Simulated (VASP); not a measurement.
Runs of VASP 6.6.1 on ZnS. The structure is that of space group F-43m (No. 216), or close to it. The cells are those of the table. 

```tsv
task	cell	gap on the mesh (eV)	pressure (GPa)
relaxation of cell and atoms	relaxed from a = 3.865 Å, angles 60.0°, 2 atoms	2.01	0.0
single point	a = 3.771 Å, angles 60.0°, 2 atoms	2.29	(a)
single point	a = 3.810 Å, angles 60.0°, 2 atoms	(b)	2.4
single point	a = 3.849 Å, angles 60.0°, 2 atoms	2.02	0.1
```

Alike in all rows: level PBE; potentials or basis VASP PAW PBE potentials, release 64 (Zn, S); no spin polarisation; k mesh 8 × 8 × 8; cutoff (eV) 500; smearing gaussian 0.02 eV.

Estimate the missing entries.

(a) 5.1; (b) 2.15.

Caveats: the cell stands under pressure (at least some runs).

Cost: 4 timed runs behind this (inputs of 2 atoms) took 10 to 31 s of wall time each, on one MPI rank of Intel Xeon (Emerald Rapids). The hosts were shared, so the times are rough.
